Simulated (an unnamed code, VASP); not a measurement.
**Two plane-wave programs on Mo3W**

```
CELL_PARAMETERS angstrom
0.00000 0.00000 -3.16700
0.00000 -4.47830 0.00000
-8.95660 0.00000 0.00000
ATOMIC_POSITIONS crystal
Mo 0.00000 0.50000 0.00000
Mo 0.00000 0.50000 0.50000
Mo 0.50000 0.00000 0.50000
Mo 0.50000 0.00000 0.00000
Mo 0.00000 0.00000 0.75000
Mo 0.00000 0.00000 0.25000
W 0.50000 0.50000 0.75000
W 0.50000 0.50000 0.25000
```

Alike in both runs: task single point; functional PBE; k mesh 8 × 6 × 4; occupations gaussian, width 0.2 eV; no spin polarisation.

|  | VASP | unnamed code |
| --- | --- | --- |
| version | VASP 6.6.1 | unnamed code |
| potentials or method | VASP PAW PBE potentials, release 64 (Mo_sv, W_sv) | scalar-relativistic, plane waves, PAW |
| plane-wave cutoff (eV) | 520 | 420 |
| valence electrons in the cell | 112 | 112 |

```tsv
	VASP	unnamed code	unnamed code less VASP
gap on the k mesh at the Fermi level (eV)	none	none	-
pressure (GPa)	0.6	0.1	-0.51
traceless stress, the component that is largest in VASP (GPa)	0.46	0.46	-0.002
```

A gap of «none» marks a metal or a gap that the smearing closes. The functional is the same, so the differences come from potentials, cutoffs and numerics.

Spin-orbit coupling is off throughout.

Cost of the runs:

|  | VASP | unnamed code |
| --- | --- | --- |
| wall time | not given | 12 s |
| run on | 1 core | 1 thread |
| processor | AMD EPYC 9R14 (Zen 4) | Intel Xeon 6975P-C (Granite Rapids) |
| launch command | `mpirun -np 1 vasp_std > vasp.out` | `dft run input.yaml --threads 1 --pin off --max-ram 2560MiB --backend cpu --events-out ev --progress --plain --runs-dir out` |

Each run was timed once on a host shared with other jobs, which can slow it. A time includes anything else that the run computed. The unnamed code was a development build.
